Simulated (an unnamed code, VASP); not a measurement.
## AlRu: VASP beside the unnamed code

File POSCAR:

```
AlRu
1.0
    2.9916000000      0.0000000000      0.0000000000
    0.0000000000      2.9916000000      0.0000000000
    0.0000000000      0.0000000000      2.9916000000
Al Ru
1 1
Direct
    0.0000000000      0.0000000000     -0.1002807862
    0.5000000000      0.5000000000      0.5000000000
```

File INCAR.step1:

```
  PREC = Accurate
  ENCUT = 520
  ISMEAR = 0
  SIGMA = 0.15
  LREAL = F
  LASPH = T
  NELM = 60
  NBANDS = 16
  GGA = PE
  ALGO = Normal
  EDIFF = 1E-4
  LWAVE = T
  LCHARG = F
```

File INCAR.step2:

```
  PREC = Accurate
  ENCUT = 520
  EDIFF = 1E-7
  ISMEAR = 0
  SIGMA = 0.15
  LREAL = F
  LASPH = T
  NELM = 60
  ALGO = Normal
  ISIF = 2
  LWAVE = F
  LCHARG = T
  METAGGA = R2SCAN
  LMIXTAU = T
  LELF = T
  LVHAR = T
  NBANDS = 16
  ISTART = 1
```

The input KPOINTS:

```
Automatic mesh
0
Gamma
  16 16 16
```

Input for the unnamed code:

```yaml
crystal:
  lattice:
    - [2.9916, 0.0, 0.0]
    - [0.0, 2.9916, 0.0]
    - [0.0, 0.0, 2.9916]
  atoms:
    - { symbol: Al, position: [0.0, 0.0, -0.1002807862] }
    - { symbol: Ru, position: [0.5, 0.5, 0.5] }
basis:
  ecutwfc: 500
kpoints:
  mp_grid: { grid: [16, 16, 16] }
hamiltonian:
  xc: r2scan
scf:
  occupations: { method: gaussian, width: 0.15 }
output:
  forces: true
  stress: true
  eigenvalues: true
```

Alike in both runs: task single point; functional r2SCAN; k mesh 16 × 16 × 16; occupations gaussian, width 0.15 eV; no spin polarisation.

|  | VASP | unnamed code |
| --- | --- | --- |
| version | VASP 6.6.1 | unnamed code |
| potentials or method | VASP PAW PBE potentials, release 64 (Al, Ru_pv) | scalar-relativistic, plane waves, PAW |
| plane-wave cutoff (eV) | 520 | 500 |
| valence electrons in the cell | 17 | 19 |

```csv
,VASP,unnamed code,unnamed code less VASP
gap on the k mesh at the Fermi level (eV),none,none,-
pressure (GPa),5.0,4.8,-0.20
"traceless stress, the component that is largest in VASP (GPa)",-4.82,-4.71,+0.113
rms of the force components (eV/Å),1.340,1.326,-0.0140
```

VASP's potentials were made for PBE, not for r2SCAN. Atom by atom the forces differ by 0.014 eV/Å (rms over components). A gap of «none» marks a metal or a gap that the smearing closes. VASP's potentials hold 17 valence electrons a cell and the unnamed code's 19, so a difference there can come from the potentials and not from the codes.

Run times:

|  | VASP | unnamed code |
| --- | --- | --- |
| wall time | not given | 24 s |
| run on | 1 core | 1 thread |
| processor | Intel Xeon 6975P-C (Granite Rapids) | Arm Neoverse V2 |
| launch command | `mpirun -np 1 vasp_std > vasp.out` | `dft run input.yaml --threads 1 --pin off --max-ram 2560MiB --backend cpu --events-out ev --progress --plain --runs-dir out` |

Each run was timed once on a host shared with other jobs, which can slow it. A time includes anything else that the run computed. The unnamed code was a development build. These times show the scale of the cost.
